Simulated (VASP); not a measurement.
SiTe2:

```
CELL_PARAMETERS angstrom
0.00000 3.51531 3.51531
3.51531 0.00000 3.51531
3.51531 3.51531 0.00000
ATOMIC_POSITIONS crystal
Si 0.75000 0.75000 0.75000
Te 0.25000 0.25000 0.25000
Te 0.50000 0.50000 0.50000
```

The cell was generated, and may not be a known phase.

```yaml
Program: VASP 6.6.1
Task: relaxation of cell and atoms
Functional: PBE
Potentials_or_basis: VASP PAW PBE potentials, release 64 (Si, Te)
Cutoff: 500 eV
k_mesh: 4 × 4 × 4
Occupations: gaussian, width 0.1 eV
Spin: no spin polarisation
```

At the start: pressure 1.6 GPa; volume 28.96 Å³/atom.

**Question.** How do energy, volume and symmetry change on relaxing?

**Answer.** Over 3 steps the energy falls by 5.0 meV/atom and the volume is 29.98 Å³/atom (+3.5 %); space group F-43m (No. 216, to 0.1 Å) before and after.

The path:
```tsv
step	energy change (eV)	largest force (eV/Å)	pressure (GPa)	volume (Å³)
1	0.0000	0.0000	1.62	86.88
2	-0.0143	0.0000	-0.30	90.61
3	-0.0150	0.0000	0.00	89.95
```

Final structure:
```
Si Te
1.0
     0.00000    3.55624    3.55624
     3.55624    0.00000    3.55624
     3.55624    3.55624    0.00000
Si Te
1 2
Direct
  0.75000 0.75000 0.75000
  0.25000 0.25000 0.25000
  0.50000 0.50000 0.50000
```

Caveat: the k points lie up to 0.38 Å⁻¹ apart in the final cell, too coarse for converged energies and pressures of a metal.

Timing: the PBE cell relaxation behind this (3 atoms in its input) took 26 s (wall time) on one MPI rank of Intel Xeon 8481C. The command was `mpirun -np 1 vasp_std > vasp.out`. The host was shared, so the time is rough.
